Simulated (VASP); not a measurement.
# FeO (R-3m) in VASP: a series of runs

FeO is run at these levels: PBE+U; tasks: single point.

Program: VASP 6.6.1. These are calculated values, not measurements. Logs are shortened: lines on timing, memory, paths and dates and some standing lists are left out, and cuts for length are marked.

## Step 1: The cell of the first run

It takes space group R-3m (No. 166, trigonal). The conventional cell has a = 3.035 Å, b = 3.035 Å, c = 7.547 Å, α = 90.00°, β = 90.00°, γ = 120.00°. Fe (site symmetry -3m) has 6 O at 2.16 Å within 2.9 Å. Within 2.9 Å of O (site symmetry -3m) lie 6 Fe at 2.16 Å.

## Step 2: Single point, PBE+U, non-collinear spin, zero start, spin-orbit coupling

Contents of INCAR:

```
  PREC = Accurate
  ENCUT = 600
  EDIFF = 1E-6
  ISMEAR = 0
  SIGMA = 0.05
  LREAL = F
  LASPH = T
  NELM = 200
  ALGO = Normal
  ISIF = 2
  LWAVE = F
  LCHARG = F
  MAGMOM = 0 0 0 0 0 0
  LORBIT = 11
  LSORBIT = T
  GGA_COMPAT = F
  LORBMOM = T
  LMAXMIX = 4
  LDAU = T
  LDAUTYPE = 2
  LDAUL = 2 -1
  LDAUU = 5 0
  LDAUJ = 0 0
  LDAUPRINT = 1
  GGA = PE
  NBANDS = 26
```

Contents of KPOINTS:

```
Automatic mesh
0
Gamma
  8 8 8
```

Contents of POSCAR:

```
FeO
1.0
    1.5176821100      0.8762341800      2.5157945800
   -1.5176821100      0.8762341800      2.5157945800
    0.0000000000     -1.7524683500      2.5157945800
Fe O
1 1
Direct
    0.0000000000      0.0000000000      0.0000000000
    0.5000000000      0.5000000000      0.5000000000
```

Potentials or basis: VASP PAW PBE potentials, release 64 (Fe, O).

On the command line:

```sh
$ cat potpaw_PBE.64/Fe/POTCAR potpaw_PBE.64/O/POTCAR > POTCAR
$ mpirun -np 1 vasp_ncl > vasp.out
```

OUTCAR:

```text
PREC = Accurate
   ENCUT = 600
   EDIFF = 1E-6
   ISMEAR = 0
   LREAL = F
   LASPH = T
   NELM = 200
   ISIF = 2
   LORBIT = 11
   LSORBIT = T
   GGA = PE

 ion  position               nearest neighbor table
   1  0.000  0.000  0.000-   2 2.16   2 2.16   2 2.16   2 2.16   2 2.16   2 2.16
   2  0.500  0.500  0.500-   1 2.16   1 2.16   1 2.16   1 2.16   1 2.16   1 2.16

  LATTYP: Found a trigonal (rhomboedric) cell.
 ALAT       =     3.0660019070
 COS(alpha) =     0.5099427872

  Lattice vectors:

 A1 = (   1.5176821100,   0.8762341800,   2.5157945800)
 A2 = (  -1.5176821100,   0.8762341800,   2.5157945800)
 A3 = (   0.0000000000,  -1.7524683500,   2.5157945800)

Analysis of symmetry for initial positions (statically):
=====================================================================
 Subroutine PRICEL returns:
 Original cell was already a primitive cell.

 Routine SETGRP: Setting up the symmetry group for a
 trigonal (rhombohedral) supercell.

 Subroutine GETGRP returns: Found 12 space group operations
 (whereof 12 operations were pure point group operations)
 out of a pool of 12 trial point group operations.

The static configuration has the point symmetry D_3d.

Analysis of symmetry for dynamics (positions and initial velocities):
=====================================================================
 Subroutine PRICEL returns:
 Original cell was already a primitive cell.

 Routine SETGRP: Setting up the symmetry group for a
 trigonal (rhombohedral) supercell.

 Subroutine GETGRP returns: Found 12 space group operations
 (whereof 12 operations were pure point group operations)
 out of a pool of 12 trial point group operations.

The dynamic configuration has the point symmetry D_3d.

Analysis of structural, dynamic, and magnetic symmetry:
=====================================================================
 Subroutine PRICEL returns:
 Original cell was already a primitive cell.

 Routine SETGRP: Setting up the symmetry group for a
 trigonal (rhombohedral) supercell.

 Subroutine GETGRP returns: Found 12 space group operations
 (whereof 12 operations were pure point group operations)
 out of a pool of 12 trial point group operations.

The overall configuration has the point symmetry D_3d.

 Subroutine INISYM returns: Found 12 space group operations
 (whereof 12 operations are pure point group operations),
 and found     1 'primitive' translations

----------------------------------------------------------------------------------------

                                     Primitive cell

  volume of cell :      20.0737

  direct lattice vectors                    reciprocal lattice vectors
     1.517682110  0.876234180  2.515794580     0.329449755  0.190207905  0.132496244
    -1.517682110  0.876234180  2.515794580    -0.329449755  0.190207905  0.132496244
     0.000000000 -1.752468350  2.515794580     0.000000000 -0.380415809  0.132496245

  length of vectors
     3.066001907  3.066001907  3.066001906     0.402829298  0.402829298  0.402829297

  position of ions in fractional coordinates (direct lattice)
     0.000000000  0.000000000  0.000000000
     0.500000000  0.500000000  0.500000000

  ion indices of the primitive-cell ions
   primitive index   ion index
                 1           1
                 2           2

----------------------------------------------------------------------------------------

 KPOINTS: Automatic mesh

Automatic generation of k-mesh.
 Grid dimensions read from file:
 generate k-points for:    8    8    8

 Generating k-lattice:

  Cartesian coordinates                     Fractional coordinates (reciprocal lattice)
     0.041181219  0.023775988  0.016562031     0.125000000  0.000000000 -0.000000000
    -0.041181219  0.023775988  0.016562031     0.000000000  0.125000000 -0.000000000
     0.000000000 -0.047551976  0.016562031     0.000000000  0.000000000  0.125000000

  Length of vectors
     0.050353662  0.050353662  0.050353662

  Shift w.r.t. Gamma in fractional coordinates (k-lattice)
     0.000000000  0.000000000  0.000000000

[... 129 lines left out ...]
  0.0000  0.0000  0.9616  0.0000  0.0000      0.0000  0.0000 -0.0000  0.0000  0.0000
  0.3903  0.0000  0.0000  0.4049  0.0000     -0.0000  0.0413 -0.0000 -0.0000  0.0158
  0.0000  0.3903  0.0000  0.0000  0.6875      0.0391  0.0000 -0.0000 -0.0158 -0.0000

 occupancies and eigenvectors

  o =  0.1244  v =  0.3067 -0.0000  0.0516 -0.3925 -0.0000  0.3074  0.0029 -0.0515 -0.3934 -0.0022      0.0000  0.3925  0.0005 -0.0000 -0.3067  0.0022 -0.3933 -0.0001 -0.0029  0.3074
  o =  0.1244  v = -0.3074  0.0000  0.0515  0.3934 -0.0000  0.3067  0.0029  0.0516 -0.3925 -0.0022      0.0000 -0.3933  0.0005  0.0000  0.3074  0.0022 -0.3925  0.0001 -0.0029  0.3067
  o =  0.1244  v = -0.2665 -0.0683 -0.0000  0.4175  0.0000  0.2665 -0.0683 -0.0000 -0.4175  0.0000      0.0000  0.4175 -0.0000  0.0683 -0.2665 -0.0000  0.4175 -0.0000 -0.0683 -0.2665
  o =  0.1244  v =  0.2666 -0.0683 -0.0000 -0.4174  0.0000  0.2666  0.0683  0.0000 -0.4174 -0.0000      0.0000 -0.4175  0.0000  0.0683  0.2666 -0.0000  0.4175 -0.0000  0.0683 -0.2666
  o =  0.9657  v = -0.3830 -0.0000 -0.2083 -0.2857  0.0000  0.3830  0.0000 -0.2083  0.2857  0.0000      0.0000  0.2857 -0.0004 -0.0000  0.3830 -0.0000  0.2857 -0.0004 -0.0000  0.3830
  o =  0.9657  v =  0.3830  0.0000 -0.2083  0.2857  0.0000  0.3830 -0.0000  0.2083  0.2857  0.0000      0.0000 -0.2857 -0.0004  0.0000 -0.3830 -0.0000  0.2857  0.0004  0.0000  0.3830
  o =  0.9658  v = -0.4230 -0.0430  0.0000 -0.2631  0.0000 -0.4230  0.0430 -0.0000 -0.2631 -0.0000      0.0000 -0.2631  0.0000  0.0430 -0.4230 -0.0000  0.2631 -0.0000  0.0430  0.4230
  o =  0.9658  v = -0.4230  0.0430 -0.0000 -0.2630 -0.0000  0.4230  0.0430 -0.0000  0.2630 -0.0000      0.0000 -0.2630  0.0000 -0.0430 -0.4230  0.0000 -0.2630  0.0000  0.0430 -0.4230
  o =  0.9661  v = -0.0950 -0.0000 -0.6738 -0.1184 -0.0000 -0.0950  0.0000  0.6737 -0.1184  0.0000      0.0000  0.1184 -0.0012 -0.0000  0.0950  0.0000 -0.1184  0.0012 -0.0000 -0.0950
  o =  0.9661  v =  0.0950  0.0000 -0.6737  0.1184 -0.0000 -0.0950  0.0000 -0.6738 -0.1184 -0.0000      0.0000 -0.1184 -0.0012  0.0000 -0.0950  0.0000 -0.1184 -0.0012 -0.0000 -0.0950

 number of electron      13.9999999 magnetization      -0.0000000     -0.0000000      0.0000000

 Free energy of the ion-electron system (eV)
  ---------------------------------------------------
  ext. energy  EPLUGINS =         0.00000000
  ---------------------------------------------------
  free energy    TOTEN  =       -11.34874461 eV

  energy without entropy =      -11.34874461  energy(sigma->0) =      -11.34874461

 E-fermi :   3.5982     XC(G=0): -12.1304

 val. band max:        3.3521751901   @ k =   0.5000   0.0000  -0.0000
 cond. band min:       6.2293424689   @ k =   0.0000   0.0000   0.0000
 fundamental gap:      2.8771672788
 Fermi energy:         3.5982344880

 k-point     1 :       0.0000    0.0000    0.0000
  band No.  band energies     occupation
      1     -14.5875      1.00000
      2     -14.5875      1.00000
      3       1.6925      1.00000
      4       1.6925      1.00000
      5       1.7438      1.00000
      6       1.7438      1.00000
[... 685 lines left out ...]
     25      21.1664      0.00000
     26      21.1664      0.00000

 [... further k-points ...]
[... 5 lines left out ...]
  --------------------------------------------------------------------------------------
  -------------------------------------------------------------------------------------
  Total       -2.0305505     -2.0305505     -2.3490287     -0.0000000     -0.0000000      0.0000000
  in kB     -162.0678794   -162.0678801   -187.4871320     -0.0000000     -0.0000002      0.0000000
  external PRESSURE =    -170.5409638 kB  Pullay stress =       0.0000000 kB

 VOLUME and BASIS-vectors are now :
 -----------------------------------------------------------------------------
  energy-cutoff  :      600.00
  volume of cell :       20.07
      direct lattice vectors                 reciprocal lattice vectors
     1.517682110  0.876234180  2.515794580     0.329449755  0.190207905  0.132496244
    -1.517682110  0.876234180  2.515794580    -0.329449755  0.190207905  0.132496244
     0.000000000 -1.752468350  2.515794580     0.000000000 -0.380415809  0.132496245

 POSITION                                       TOTAL-FORCE (eV/Angst)
 -----------------------------------------------------------------------------------
      0.00000      0.00000      0.00000         0.000000      0.000000      0.000000
      0.00000      0.00000      3.77369         0.000000     -0.000000     -0.000000
 -----------------------------------------------------------------------------------
    total drift:                               -0.000000     -0.000000     -0.000000

  FREE ENERGIE OF THE ION-ELECTRON SYSTEM (eV)
  ---------------------------------------------------
  free  energy   TOTEN  =       -11.3487446071 eV

  energy  without entropy=      -11.3487446071  energy(sigma->0) =      -11.34874461

 orbital moment (x)

 # of ion     p       d       tot
 ----------------------------------------
  1         0.000  -0.000  -0.000
  2         0.000   0.000   0.000
 ----------------------------------------
            0.000  -0.000  -0.000

 orbital moment (y)

 # of ion     p       d       tot
 ----------------------------------------
  1         0.000   0.000   0.000
  2        -0.000   0.000  -0.000
 ----------------------------------------
           -0.000   0.000   0.000

 orbital moment (z)

 # of ion     p       d       tot
 ----------------------------------------
  1         0.000  -0.000  -0.000
  2         0.000   0.000   0.000
 ----------------------------------------
            0.000  -0.000  -0.000

 Spin-Orbit-Coupling matrix elements

 Ion:    1  E_soc:     -0.0475113
 l=   1
     0.0000000    -0.0001434    -0.0001429
    -0.0001434     0.0000000    -0.0001434
    -0.0001429    -0.0001434     0.0000000
 l=   2
     0.0000000    -0.0019570     0.0000000    -0.0019570    -0.0051321
    -0.0019570     0.0000000    -0.0038796    -0.0026066    -0.0019570
     0.0000000    -0.0038796     0.0000000    -0.0038796     0.0000000
    -0.0019570    -0.0026066    -0.0038796     0.0000000    -0.0019570
    -0.0051321    -0.0019570     0.0000000    -0.0019570     0.0000000
 l=   3
     0.0000000     0.0000000     0.0000000     0.0000000     0.0000000     0.0000000     0.0000000
     0.0000000     0.0000000     0.0000000     0.0000000     0.0000000     0.0000000     0.0000000
     0.0000000     0.0000000     0.0000000     0.0000000     0.0000000     0.0000000     0.0000000
     0.0000000     0.0000000     0.0000000     0.0000000     0.0000000     0.0000000     0.0000000
     0.0000000     0.0000000     0.0000000     0.0000000     0.0000000     0.0000000     0.0000000
     0.0000000     0.0000000     0.0000000     0.0000000     0.0000000     0.0000000     0.0000000
     0.0000000     0.0000000     0.0000000     0.0000000     0.0000000     0.0000000     0.0000000

 Ion:    2  E_soc:      0.0004192
 l=   1
     0.0000000     0.0000698     0.0000699
     0.0000698     0.0000000     0.0000698
     0.0000699     0.0000698     0.0000000
 l=   2
     0.0000000     0.0000000     0.0000000     0.0000000     0.0000000
     0.0000000     0.0000000     0.0000000     0.0000000     0.0000000
     0.0000000     0.0000000     0.0000000     0.0000000     0.0000000
     0.0000000     0.0000000     0.0000000     0.0000000     0.0000000
     0.0000000     0.0000000     0.0000000     0.0000000     0.0000000
 l=   3
     0.0000000     0.0000000     0.0000000     0.0000000     0.0000000     0.0000000     0.0000000
     0.0000000     0.0000000     0.0000000     0.0000000     0.0000000     0.0000000     0.0000000
     0.0000000     0.0000000     0.0000000     0.0000000     0.0000000     0.0000000     0.0000000
     0.0000000     0.0000000     0.0000000     0.0000000     0.0000000     0.0000000     0.0000000
     0.0000000     0.0000000     0.0000000     0.0000000     0.0000000     0.0000000     0.0000000
     0.0000000     0.0000000     0.0000000     0.0000000     0.0000000     0.0000000     0.0000000
     0.0000000     0.0000000     0.0000000     0.0000000     0.0000000     0.0000000     0.0000000

 total charge

# of ion       s       p       d       tot
------------------------------------------
    1        0.267   0.331   6.268   6.866
    2        1.537   3.446   0.000   4.982
--------------------------------------------------
tot          1.804   3.776   6.268  11.848

 magnetization (x)

# of ion       s       p       d       tot
------------------------------------------
    1        0.000   0.000   0.000   0.000
    2        0.000  -0.000   0.000  -0.000
--------------------------------------------------
tot          0.000  -0.000   0.000  -0.000

 magnetization (y)

# of ion       s       p       d       tot
------------------------------------------
    1        0.000  -0.000   0.000  -0.000
    2        0.000  -0.000   0.000  -0.000
--------------------------------------------------
tot          0.000  -0.000   0.000  -0.000

 magnetization (z)

# of ion       s       p       d       tot
------------------------------------------
    1        0.000   0.000   0.000   0.000
    2        0.000   0.000   0.000   0.000
--------------------------------------------------
tot          0.000   0.000   0.000   0.000
```

It took 3.1 min on 1 thread of Oxide Virtual Turin-like, shared host; peak memory 0.21 GiB.

Results:

```
Free energy                                           : -11.3487 eV
Pressure                                              : -17.1 GPa
Net moment                                            : 0.00 μB per cell
Valence electrons inside the program's atomic spheres : Fe 6.87; O 4.98
```

Moments on the atoms (μB; x, y, z):
```
Fe  0.00 0.00 0.00
O   0.00 0.00 0.00
```

Caveat: the cell stands under tension. The state reached can hang on the start; a lower one may exist.

(Continued in part 2 of 2.)
